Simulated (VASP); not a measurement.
# Mg (P6_3/mmc) in VASP: single point with PBE+D3(BJ)

Aim: the single point of Mg with PBE+D3(BJ).

All numbers are computed with VASP 6.6.1; they aren't measurements. Logs are shortened: lines on timing, memory, paths and dates and some standing lists are left out, and cuts for length are marked.

## (1) The cell of the first run

The structure is hexagonal, space group P6_3/mmc (No. 194). The conventional cell has a = 3.151 Å, b = 3.151 Å, c = 5.049 Å, α = 90.00°, β = 90.00°, γ = 120.00°. Within 4.1 Å of Mg (site symmetry -6m2) lie 12 Mg at 3.11 to 3.15 Å.

## (2) Single point, PBE+D3(BJ)

Contents of INCAR:

```
ALGO = Normal
EDIFF = 1E-6
ENCUT = 600
GGA = PE
GGA_COMPAT = False
ISIF = 2
ISMEAR = 0
IVDW = 12
LASPH = True
LCHARG = True
LELF = True
LREAL = False
LVHAR = True
LWAVE = False
NBANDS = 9
NELM = 120
PREC = Accurate
SIGMA = 0.1
```

Contents of KPOINTS:

```
k-points
0
Gamma
  15 15 8
```

Contents of POSCAR:

```
Mg
1.0
    3.1507533163      0.0000000000      0.0000000000
   -1.5753766581      2.7286324129      0.0000000000
    0.0000000000      0.0000000000      5.0486968603
Mg
2
Direct
    0.3333333333      0.6666666667      0.2500000000
    0.6666666667      0.3333333333      0.7500000000
```

Potentials or basis: VASP PAW PBE potentials, release 64 (Mg).

Command:

```
$ cat potpaw_PBE.64/Mg/POTCAR > POTCAR
$ mpirun -np 1 vasp_std > vasp.out
```

OUTCAR:

```text
EDIFF = 1E-6
   ENCUT = 600
   GGA = PE
   ISIF = 2
   ISMEAR = 0
   IVDW = 12
   LASPH = True
   LREAL = False
   NELM = 120
   PREC = Accurate
 IVDW          = 12

 ion  position               nearest neighbor table
   1  0.333  0.667  0.250-   2 3.11   2 3.11   2 3.11   2 3.11   2 3.11   2 3.11
   2  0.667  0.333  0.750-   1 3.11   1 3.11   1 3.11   1 3.11   1 3.11   1 3.11

  LATTYP: Found a hexagonal cell.
 ALAT       =     3.1507533163
 C/A-ratio  =     1.6023777026

  Lattice vectors:

 A1 = (   3.1507533163,   0.0000000000,   0.0000000000)
 A2 = (  -1.5753766581,   2.7286324129,   0.0000000000)
 A3 = (   0.0000000000,   0.0000000000,   5.0486968603)

Analysis of symmetry for initial positions (statically):
=====================================================================
 Subroutine PRICEL returns:
 Original cell was already a primitive cell.

 Routine SETGRP: Setting up the symmetry group for a
 hexagonal supercell.

 Subroutine GETGRP returns: Found 24 space group operations
 (whereof 12 operations were pure point group operations)
 out of a pool of 24 trial point group operations.

The static configuration has the point symmetry D_3d.
 The point group associated with its full space group is D_6h.

Analysis of symmetry for dynamics (positions and initial velocities):
=====================================================================
 Subroutine PRICEL returns:
 Original cell was already a primitive cell.

 Routine SETGRP: Setting up the symmetry group for a
 hexagonal supercell.

 Subroutine GETGRP returns: Found 24 space group operations
 (whereof 12 operations were pure point group operations)
 out of a pool of 24 trial point group operations.

The dynamic configuration has the point symmetry D_3d.
 The point group associated with its full space group is D_6h.

 Subroutine INISYM returns: Found 24 space group operations
 (whereof 12 operations are pure point group operations),
 and found     1 'primitive' translations

----------------------------------------------------------------------------------------

                                     Primitive cell

  volume of cell :      43.4049

  direct lattice vectors                    reciprocal lattice vectors
     3.150753316  0.000000000  0.000000000     0.317384416  0.183241978  0.000000000
    -1.575376658  2.728632413  0.000000000     0.000000000  0.366483956  0.000000000
     0.000000000  0.000000000  5.048696860     0.000000000  0.000000000  0.198070914

  length of vectors
     3.150753316  3.150753316  5.048696860     0.366483956  0.366483956  0.198070914

  position of ions in fractional coordinates (direct lattice)
     0.333333333  0.666666667  0.250000000
     0.666666667  0.333333333  0.750000000

  ion indices of the primitive-cell ions
   primitive index   ion index
                 1           1
                 2           2

----------------------------------------------------------------------------------------

 KPOINTS: k-points

Automatic generation of k-mesh.
 Grid dimensions read from file:
 generate k-points for:   15   15    8

 Generating k-lattice:

  Cartesian coordinates                     Fractional coordinates (reciprocal lattice)
     0.021158961  0.012216132  0.000000000     0.066666667  0.000000000  0.000000000
     0.000000000  0.024432264  0.000000000     0.000000000  0.066666667  0.000000000
     0.000000000  0.000000000  0.024758864     0.000000000  0.000000000  0.125000000

  Length of vectors
     0.024432264  0.024432264  0.024758864

  Shift w.r.t. Gamma in fractional coordinates (k-lattice)
     0.000000000  0.000000000  0.000000000

 Subroutine IBZKPT returns following result:
 ===========================================

 Found    135 irreducible k-points:

 Following reciprocal coordinates:
            Coordinates               Weight
  0.000000  0.000000  0.000000      1.000000
  0.066667  0.000000  0.000000      6.000000
  0.133333  0.000000  0.000000      6.000000
  0.200000 -0.000000  0.000000      6.000000
  0.266667  0.000000  0.000000      6.000000
  0.333333 -0.000000  0.000000      6.000000
[... 16 lines left out ...]
  0.333333  0.200000  0.000000     12.000000
  0.400000  0.200000  0.000000      6.000000
 [... further k-points ...]
   k-points           NKPTS =    135   k-points in BZ     NKDIM =    135   number of bands    NBANDS=      9
   number of dos      NEDOS =    301   number of ions     NIONS =      2
   total plane-waves  NPLWV =  31360
   dimension x,y,z NGX =    28 NGY =   28 NGZ =   40
   dimension x,y,z NGXF=    56 NGYF=   56 NGZF=   80
   ions per type =               2
   NGX,Y,Z   is equivalent  to a cutoff of  14.77, 14.77, 13.17 a.u.
   NGXF,Y,Z  is equivalent  to a cutoff of  29.55, 29.55, 26.34 a.u.
 SYSTEM =  unknown system
   PREC   = accura    normal or accurate (medium, high low for compatibility)
   ISTART =      0    job   : 0-new  1-cont  2-samecut
   ICHARG =      2    charge: 1-file 2-atom 10-const
   ISPIN  =      1    spin polarized calculation?
   LNONCOLLINEAR =      F non collinear calculations
   LSORBIT =      F    spin-orbit coupling
   LASPH  =      T    aspherical Exc in radial PAW
   ENCUT  =  600.0 eV  44.10 Ry    6.64 a.u.   6.29  6.29 10.08*2*pi/ulx,y,z
   NELM   =    120;   NELMIN=  2; NELMDL= -5     # of ELM steps
   EDIFF  = 0.1E-05   stopping-criterion for ELM
   LREAL  =      F    real-space projection
   EDIFFG = 0.1E-04   stopping-criterion for IOM
   NSW    =      0    number of steps for IOM
   IBRION =     -1    ionic relax: 0-MD 1-quasi-New 2-CG
   NFREE  =      0    steps in history (QN), initial steepest desc. (CG)
   ISIF   =      2    stress and relaxation
   ISYM   =      2    0-nonsym 1-usesym 2-fastsym
   POTIM  = 0.5000    time-step for ionic-motion
   TEBEG  =    0.0;   TEEND  =   0.0 temperature during run
   PSTRESS=    0.0 pullay stress
   NELECT =       4.0000    total number of electrons
   NUPDOWN=      -1.0000    fix difference up-down
   EMIN   =  10.00;   EMAX   =-10.00  energy-range for DOS
   EFERMI =   0.00;   METHOD = LEGACY
   ISMEAR =     0;   SIGMA  =   0.10  broadening in eV -4-tet -1-fermi 0-gaus
   EFERMI_NEDOS =   21; number of points for ismear=-14 and -15
   IALGO  =     38    algorithm
   IMIX   =      4    mixing-type and parameters
     AMIX     =   0.40;   BMIX     =  1.00
     AMIX_MAG =   1.60;   BMIX_MAG =  1.00
  volume/ion in A,a.u.               =      21.70       146.46
  Fermi-wavevector in a.u.,A,eV,Ry     =   0.739461  1.397379  7.439700  0.546803
  Thomas-Fermi vector in A             =   1.833629
   LORBIT       =      0    0 simple, 1 ext, 2 COOP (PROOUT), +10 PAW based schemes
   GGA     = PE    functional components
   LHFCALC =     F    Hartree Fock is set to
   AEXX    =    0.0000 exact exchange contribution
   IVDW    =    12    specifies the selected vdW correction
   LEPSILON=     F    determine dielectric tensor
   LRPA    =     F    only Hartree local field effects (RPA)
 non-spin polarized calculation
 Gauss-broadening in eV      SIGMA  =   0.10
  energy-cutoff  :      600.00
  volume of cell :       43.40
 maximum number of plane-waves:      1466
 NGX is ok and might be reduce to    28

 number of electron       4.0000000 magnetization

 Free energy of the ion-electron system (eV)
  ---------------------------------------------------
  ext. energy  EPLUGINS =         0.00000000
  ---------------------------------------------------
  free energy    TOTEN  =        -3.00064178 eV

  energy without entropy =       -2.99607803  energy(sigma->0) =       -2.99835991

 E-fermi :   2.9303     XC(G=0):  -8.6665

 val. band max:        2.9288346689   @ k =   0.2667   0.2667   0.2500
 cond. band min:       2.9376096485   @ k =   0.3333   0.1333   0.0000
 fundamental gap:      0.0087749796
 Fermi energy:         2.9303254453

 k-point     1 :       0.0000    0.0000    0.0000
  band No.  band energies     occupation
      1      -4.2438      2.00000
      2       1.2287      2.00000
      3       1.8197      2.00000
      4      14.0590      0.00000
      5      14.0590      0.00000
      6      14.2583      0.00000
      7      14.2583      0.00000
      8      15.1515      0.00000
      9      16.7419      0.00000

 k-point     2 :       0.0667    0.0000    0.0000
  band No.  band energies     occupation
      1      -4.1538      2.00000
      2       1.3103      2.00000
      3       1.9066      2.00000
      4      12.2938      0.00000
      5      13.1154      0.00000
      6      13.9387      0.00000
      7      15.3234      0.00000
      8      16.0156      0.00000
      9      17.0935      0.00000

 k-point     3 :       0.1333    0.0000    0.0000
  band No.  band energies     occupation
      1      -3.8840      2.00000
      2       1.5554      2.00000
      3       2.1649      2.00000
      4      10.2030      0.00000
      5      12.2229      0.00000
      6      12.9535      0.00000
      7      15.0797      0.00000
      8      15.8985      0.00000
      9      16.4443      0.00000

 k-point     4 :       0.2000   -0.0000    0.0000
  band No.  band energies     occupation
      1      -3.4363      2.00000
      2       1.9642      2.00000
      3       2.5854      2.00000
      4       8.2045      0.00000
      5      11.4782      0.00000
      6      11.9123      0.00000
      7      13.0797      0.00000
      8      14.6127      0.00000
      9      16.1154      0.00000
[... 205 lines left out ...]
 k-point    22 :       0.2667    0.2000    0.0000
  band No.  band energies     occupation
      1      -0.9699      2.00000
      2       3.8349      0.00000
      3       4.2595      0.00000
      4       4.8323      0.00000
      5       6.1328      0.00000
      6       9.1823      0.00000
      7      10.3802      0.00000
      8      10.5534      0.00000
      9      11.9260      0.00000

 k-point    23 :       0.3333    0.2000    0.0000
  band No.  band energies     occupation
      1       0.0649      2.00000
      2       2.5679      2.00000
      3       4.8367      0.00000
      4       5.2418      0.00000
      5       6.5137      0.00000
      6       7.7311      0.00000
      7       9.1631      0.00000
      8      10.2707      0.00000
      9      11.6326      0.00000

 k-point    24 :       0.4000    0.2000    0.0000
  band No.  band energies     occupation
      1       1.2241      2.00000
      2       1.2810      2.00000
      3       4.8350      0.00000
      4       6.2395      0.00000
      5       6.5722      0.00000
      6       6.9623      0.00000
      7       8.4806      0.00000
      8      10.1810      0.00000
      9      11.5415      0.00000

 [... further k-points ...]

------------------------ aborting loop because EDIFF is reached ----------------------------------------

 Edisp (eV)   -0.59972

 E8    (eV) :    -0.2627

  FORCE on cell =-STRESS in cart. coord.  units (eV):
  Direction    XX          YY          ZZ          XY          YZ          ZX
  --------------------------------------------------------------------------------------
  -------------------------------------------------------------------------------------
  Total      -0.03157    -0.03157    -0.03601    -0.00000     0.00000     0.00000
  in kB      -1.16547    -1.16547    -1.32937    -0.00000     0.00000     0.00000
  external pressure =       -1.22 kB  Pullay stress =        0.00 kB

 VOLUME and BASIS-vectors are now :
 -----------------------------------------------------------------------------
  energy-cutoff  :      600.00
  volume of cell :       43.40
      direct lattice vectors                 reciprocal lattice vectors
     3.150753316  0.000000000  0.000000000     0.317384416  0.183241978  0.000000000
    -1.575376658  2.728632413  0.000000000     0.000000000  0.366483956  0.000000000
     0.000000000  0.000000000  5.048696860     0.000000000  0.000000000  0.198070914

 POSITION                                       TOTAL-FORCE (eV/Angst)
 -----------------------------------------------------------------------------------
     -0.00000      1.81909      1.26217         0.000000     -0.000000      0.000000
      1.57538      0.90954      3.78652        -0.000000      0.000000      0.000000
 -----------------------------------------------------------------------------------
    total drift:                                0.000000     -0.000000      0.000000

  FREE ENERGIE OF THE ION-ELECTRON SYSTEM (eV)
  ---------------------------------------------------
  free  energy   TOTEN  =        -3.6003606261 eV

  energy  without entropy=       -3.5957968851  energy(sigma->0) =       -3.59807876
```

It took 31 s on 1 thread of Intel Xeon 8481C, shared host; peak memory 0.23 GiB.

What came out:

* Free energy: -3.6004 eV
* Pressure: -0.1 GPa
* Band gap on the k mesh: zero (bands 2 and 3 overlap by 2.02 eV)
* Dispersion energy per atom: -0.300 eV

Levels at points of the mesh, in eV from the Fermi level:
```
           k point  band 1  band 2  band 3  band 4  band 5  band 6
(0.00, 0.00, 0.00)   -7.17   -1.70   -1.11   11.13   11.13   11.33
(0.00, 0.00, 0.50)   -5.71   -5.71    5.41    5.41   11.90   11.90
```
